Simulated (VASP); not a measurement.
# GeN (R-3m) in VASP: single point with PBE

Aim: the single point of GeN with PBE.

Program: VASP 6.6.1. These are calculated values, not measurements. Logs are shortened: lines on timing, memory, paths and dates and some standing lists are left out, and cuts for length are marked.

### Step 1. The cell of the first run

Symmetry: R-3m, No. 166, trigonal system. The conventional cell has a = 3.096 Å, b = 3.096 Å, c = 20.763 Å, α = 90.00°, β = 90.00°, γ = 120.00°. Within 2.6 Å of Ge (site symmetry 3m) lie 3 N at 1.90 Å and 1 Ge at 2.54 Å. Within 2.5 Å of N (site symmetry 3m) lie 3 Ge at 1.90 Å.

### Step 2. Single point, PBE

Contents of INCAR:

```
SYSTEM = GeN
ALGO = Normal
EDIFF = 1E-6
ENCUT = 600
GGA = PE
GGA_COMPAT = .False.
ISIF = 2
ISMEAR = 0
LASPH = .True.
LCHARG = .False.
LREAL = .False.
LWAVE = .False.
NBANDS = 27
NELM = 120
PREC = Accurate
SIGMA = 0.1
```

Contents of KPOINTS:

```
k-points
0
Gamma
  6 6 6
  0 0 0
```

Contents of POSCAR:

```
GeN
1.0
    1.5477652233      0.8936026683      6.9209557783
   -1.5477652233      0.8936026683      6.9209557783
    0.0000000000     -1.7872053366      6.9209557783
Ge N
2 2
Direct
    0.0611755894      0.0611755894      0.0611755894
    0.9388244106      0.9388244106      0.9388244106
    0.7586045762      0.7586045762      0.7586045762
    0.2413954238      0.2413954238      0.2413954238
```

Potentials or basis: VASP PAW PBE potentials, release 64 (Ge_d, N).

The run is started by

```sh
$ cat potpaw_PBE.64/Ge_d/POTCAR potpaw_PBE.64/N/POTCAR > POTCAR
$ mpirun -np 1 vasp_std > vasp.out
```

OUTCAR:

```text
SYSTEM = GeN
   EDIFF = 1E-6
   ENCUT = 600
   GGA = PE
   ISIF = 2
   ISMEAR = 0
   LASPH = .True.
   LREAL = .False.
   NELM = 120
   PREC = Accurate

 ion  position               nearest neighbor table
   1  0.061  0.061  0.061-   3 1.90   3 1.90   3 1.90   2 2.54
   2  0.939  0.939  0.939-   4 1.90   4 1.90   4 1.90   1 2.54
   3  0.759  0.759  0.759-   1 1.90   1 1.90   1 1.90
   4  0.241  0.241  0.241-   2 1.90   2 1.90   2 1.90

  LATTYP: Found a trigonal (rhomboedric) cell.
 ALAT       =     7.1479879547
 COS(alpha) =     0.9062281379

  Lattice vectors:

 A1 = (   1.5477652233,   0.8936026683,   6.9209557783)
 A2 = (  -1.5477652233,   0.8936026683,   6.9209557783)
 A3 = (   0.0000000000,  -1.7872053366,   6.9209557783)

Analysis of symmetry for initial positions (statically):
=====================================================================
 Subroutine PRICEL returns:
 Original cell was already a primitive cell.

 Routine SETGRP: Setting up the symmetry group for a
 trigonal (rhombohedral) supercell.

 Subroutine GETGRP returns: Found 12 space group operations
 (whereof 12 operations were pure point group operations)
 out of a pool of 12 trial point group operations.

The static configuration has the point symmetry D_3d.

Analysis of symmetry for dynamics (positions and initial velocities):
=====================================================================
 Subroutine PRICEL returns:
 Original cell was already a primitive cell.

 Routine SETGRP: Setting up the symmetry group for a
 trigonal (rhombohedral) supercell.

 Subroutine GETGRP returns: Found 12 space group operations
 (whereof 12 operations were pure point group operations)
 out of a pool of 12 trial point group operations.

The dynamic configuration has the point symmetry D_3d.

 Subroutine INISYM returns: Found 12 space group operations
 (whereof 12 operations are pure point group operations),
 and found     1 'primitive' translations

----------------------------------------------------------------------------------------

                                     Primitive cell

  volume of cell :      57.4337

  direct lattice vectors                    reciprocal lattice vectors
     1.547765223  0.893602668  6.920955778     0.323046411  0.186510932  0.048162905
    -1.547765223  0.893602668  6.920955778    -0.323046411  0.186510932  0.048162905
     0.000000000 -1.787205337  6.920955778     0.000000000 -0.373021864  0.048162905

  length of vectors
     7.147987955  7.147987955  7.147987955     0.376118301  0.376118301  0.376118301

  position of ions in fractional coordinates (direct lattice)
     0.061175589  0.061175589  0.061175589
     0.938824411  0.938824411  0.938824411
     0.758604576  0.758604576  0.758604576
     0.241395424  0.241395424  0.241395424

  ion indices of the primitive-cell ions
   primitive index   ion index
                 1           1
                 2           2
                 3           3
                 4           4

----------------------------------------------------------------------------------------

 KPOINTS: k-points

Automatic generation of k-mesh.
 Grid dimensions read from file:
 generate k-points for:    6    6    6

 Generating k-lattice:

  Cartesian coordinates                     Fractional coordinates (reciprocal lattice)
     0.053841068  0.031085155  0.008027151     0.166666667 -0.000000000 -0.000000000
    -0.053841068  0.031085155  0.008027151    -0.000000000  0.166666667 -0.000000000
     0.000000000 -0.062170311  0.008027151    -0.000000000 -0.000000000  0.166666667

  Length of vectors
     0.062686384  0.062686384  0.062686384

  Shift w.r.t. Gamma in fractional coordinates (k-lattice)
     0.000000000  0.000000000  0.000000000

 Subroutine IBZKPT returns following result:
 ===========================================

 Found     32 irreducible k-points:

 Following reciprocal coordinates:
            Coordinates               Weight
  0.000000  0.000000  0.000000      1.000000
  0.166667  0.000000  0.000000      6.000000
  0.333333  0.000000  0.000000      6.000000
  0.500000  0.000000 -0.000000      3.000000
  0.166667  0.166667 -0.000000      6.000000
  0.333333  0.166667  0.000000     12.000000
[... 16 lines left out ...]
  0.500000  0.500000  0.166667      6.000000
 -0.333333  0.500000  0.166667     12.000000
 [... further k-points ...]
   k-points           NKPTS =     32   k-points in BZ     NKDIM =     32   number of bands    NBANDS=     27
   number of dos      NEDOS =    301   number of ions     NIONS =      4
   total plane-waves  NPLWV = 216000
   dimension x,y,z NGX =    60 NGY =   60 NGZ =   60
   dimension x,y,z NGXF=   120 NGYF=  120 NGZF=  120
   ions per type =               2   2
   NGX,Y,Z   is equivalent  to a cutoff of  13.95, 13.95, 13.95 a.u.
   NGXF,Y,Z  is equivalent  to a cutoff of  27.91, 27.91, 27.91 a.u.
 SYSTEM =  GeN
   PREC   = accura    normal or accurate (medium, high low for compatibility)
   ISTART =      0    job   : 0-new  1-cont  2-samecut
   ICHARG =      2    charge: 1-file 2-atom 10-const
   ISPIN  =      1    spin polarized calculation?
   LNONCOLLINEAR =      F non collinear calculations
   LSORBIT =      F    spin-orbit coupling
   LASPH  =      T    aspherical Exc in radial PAW
   ENCUT  =  600.0 eV  44.10 Ry    6.64 a.u.  14.28 14.28 14.28*2*pi/ulx,y,z
   NELM   =    120;   NELMIN=  2; NELMDL= -5     # of ELM steps
   EDIFF  = 0.1E-05   stopping-criterion for ELM
   LREAL  =      F    real-space projection
   EDIFFG = 0.1E-04   stopping-criterion for IOM
   NSW    =      0    number of steps for IOM
   IBRION =     -1    ionic relax: 0-MD 1-quasi-New 2-CG
   NFREE  =      0    steps in history (QN), initial steepest desc. (CG)
   ISIF   =      2    stress and relaxation
   ISYM   =      2    0-nonsym 1-usesym 2-fastsym
   POTIM  = 0.5000    time-step for ionic-motion
   TEBEG  =    0.0;   TEEND  =   0.0 temperature during run
   PSTRESS=    0.0 pullay stress
   NELECT =      38.0000    total number of electrons
   NUPDOWN=      -1.0000    fix difference up-down
   EMIN   =  10.00;   EMAX   =-10.00  energy-range for DOS
   EFERMI =   0.00;   METHOD = LEGACY
   ISMEAR =     0;   SIGMA  =   0.10  broadening in eV -4-tet -1-fermi 0-gaus
   EFERMI_NEDOS =   21; number of points for ismear=-14 and -15
   IALGO  =     38    algorithm
   IMIX   =      4    mixing-type and parameters
     AMIX     =   0.40;   BMIX     =  1.00
     AMIX_MAG =   1.60;   BMIX_MAG =  1.00
  volume/ion in A,a.u.               =      14.36        96.90
  Fermi-wavevector in a.u.,A,eV,Ry     =   1.426528  2.695748 27.687627  2.034983
  Thomas-Fermi vector in A             =   2.546796
   LORBIT       =      0    0 simple, 1 ext, 2 COOP (PROOUT), +10 PAW based schemes
   GGA     = PE    functional components
   LHFCALC =     F    Hartree Fock is set to
   AEXX    =    0.0000 exact exchange contribution
   IVDW    =     0    specifies the selected vdW correction
   LEPSILON=     F    determine dielectric tensor
   LRPA    =     F    only Hartree local field effects (RPA)
 non-spin polarized calculation
 Gauss-broadening in eV      SIGMA  =   0.10
  energy-cutoff  :      600.00
  volume of cell :       57.43
 maximum number of plane-waves:      1933
 NGX is ok and might be reduce to    60

 number of electron      38.0000011 magnetization

 Free energy of the ion-electron system (eV)
  ---------------------------------------------------
  ext. energy  EPLUGINS =         0.00000000
  ---------------------------------------------------
  free energy    TOTEN  =       -25.08289351 eV

  energy without entropy =      -25.08289211  energy(sigma->0) =      -25.08289281

 E-fermi :   5.3636     XC(G=0): -10.4220

 val. band max:        5.0868383237   @ k =   0.5000   0.5000   0.3333
 cond. band min:       5.6081579360   @ k =   0.5000   0.5000   0.5000
 fundamental gap:      0.5213196124
 Fermi energy:         5.3636465732

 k-point     1 :       0.0000    0.0000    0.0000
  band No.  band energies     occupation
      1     -20.0539      2.00000
      2     -19.9982      2.00000
      3     -19.9982      2.00000
      4     -19.9960      2.00000
      5     -19.9960      2.00000
      6     -19.9022      2.00000
[... 19 lines left out ...]
     26      12.9407      0.00000
     27      13.8959      0.00000

 k-point     2 :       0.1667    0.0000    0.0000
  band No.  band energies     occupation
      1     -20.0528      2.00000
      2     -20.0215      2.00000
      3     -19.9954      2.00000
      4     -19.9779      2.00000
      5     -19.9755      2.00000
      6     -19.9089      2.00000
[... 19 lines left out ...]
     26      13.9232      0.00000
     27      14.2049      0.00000

 k-point     3 :       0.3333    0.0000    0.0000
  band No.  band energies     occupation
      1     -20.0748      2.00000
      2     -20.0619      2.00000
      3     -19.9720      2.00000
      4     -19.9515      2.00000
      5     -19.9329      2.00000
      6     -19.9306      2.00000
[... 19 lines left out ...]
     26      14.3094      0.00000
     27      15.3818      0.00000

 k-point     4 :       0.5000    0.0000   -0.0000
  band No.  band energies     occupation
      1     -20.0894      2.00000
      2     -20.0814      2.00000
      3     -19.9578      2.00000
      4     -19.9454      2.00000
      5     -19.9411      2.00000
      6     -19.9140      2.00000
[... 19 lines left out ...]
     26      14.8230      0.00000
     27      15.7492      0.00000
[... 516 lines left out ...]
      4     -19.9506      2.00000
      5     -19.9376      2.00000
      6     -19.9182      2.00000
[... 19 lines left out ...]
     26      14.2207      0.00000
     27      15.2153      0.00000

 k-point    23 :       0.5000    0.5000    0.1667
  band No.  band energies     occupation
      1     -20.0750      2.00000
      2     -20.0618      2.00000
      3     -19.9715      2.00000
      4     -19.9516      2.00000
      5     -19.9328      2.00000
      6     -19.9305      2.00000
[... 19 lines left out ...]
     26      14.0100      0.00000
     27      15.6081      0.00000

 k-point    24 :      -0.3333    0.5000    0.1667
  band No.  band energies     occupation
      1     -20.0687      2.00000
      2     -20.0632      2.00000
      3     -19.9698      2.00000
      4     -19.9506      2.00000
      5     -19.9376      2.00000
      6     -19.9181      2.00000
[... 19 lines left out ...]
     26      15.0526      0.00000
     27      15.4670      0.00000

 [... further k-points ...]
[... 5 lines left out ...]
  --------------------------------------------------------------------------------------
  -------------------------------------------------------------------------------------
  Total       -0.1889766     -0.1889766      0.0193178      0.0000000      0.0000000      0.0000000
  in kB       -5.2717137     -5.2717137      0.5388902      0.0000000      0.0000000      0.0000000
  external PRESSURE =      -3.3348457 kB  Pullay stress =       0.0000000 kB

 VOLUME and BASIS-vectors are now :
 -----------------------------------------------------------------------------
  energy-cutoff  :      600.00
  volume of cell :       57.43
      direct lattice vectors                 reciprocal lattice vectors
     1.547765223  0.893602668  6.920955778     0.323046411  0.186510932  0.048162905
    -1.547765223  0.893602668  6.920955778    -0.323046411  0.186510932  0.048162905
     0.000000000 -1.787205337  6.920955778     0.000000000 -0.373021864  0.048162905

 POSITION                                       TOTAL-FORCE (eV/Angst)
 -----------------------------------------------------------------------------------
      0.00000      0.00000      1.27018         0.000000      0.000000      0.021140
      0.00000      0.00000     19.49269         0.000000     -0.000000     -0.021140
      0.00000      0.00000     15.75081         0.000000      0.000000     -0.027279
      0.00000      0.00000      5.01206         0.000000     -0.000000      0.027279
 -----------------------------------------------------------------------------------
    total drift:                               -0.000000     -0.000000      0.000000

  FREE ENERGIE OF THE ION-ELECTRON SYSTEM (eV)
  ---------------------------------------------------
  free  energy   TOTEN  =       -25.0828935126 eV

  energy  without entropy=      -25.0828921121  energy(sigma->0) =      -25.08289281
```

It took 3.7 min on 1 thread of Intel Xeon 8481C, shared host; peak memory 0.48 GiB.

What came out:

| Quantity | Value |
| --- | --- |
| Free energy | -25.0829 eV |
| Pressure | -0.3 GPa |
| Largest force | 0.027 eV/Å |
| Band gap on the k mesh | 0.52 eV (least direct gap 0.70 eV) |

Forces on the atoms (eV/Å):
```
Ge   0.000  0.000  0.021
Ge   0.000  0.000 -0.021
N    0.000  0.000 -0.027
N    0.000  0.000  0.027
```

Levels at points of the mesh, in eV from the valence-band top:
| k point | band 17 | band 18 | band 19 | band 20 | band 21 | band 22 |
| --- | --- | --- | --- | --- | --- | --- |
| (0.00, 0.00, 0.00) | -2.62 | -2.62 | -1.39 | 1.07 | 3.37 | 6.35 |
| (0.50, 0.00, 0.00) | -4.19 | -3.22 | -1.35 | 1.86 | 2.80 | 2.89 |
| (0.50, 0.50, 0.00) | -3.90 | -3.35 | -1.54 | 1.41 | 2.87 | 3.22 |
| (0.50, 0.50, 0.50) | -2.58 | -2.58 | -0.18 | 0.52 | 3.17 | 6.41 |
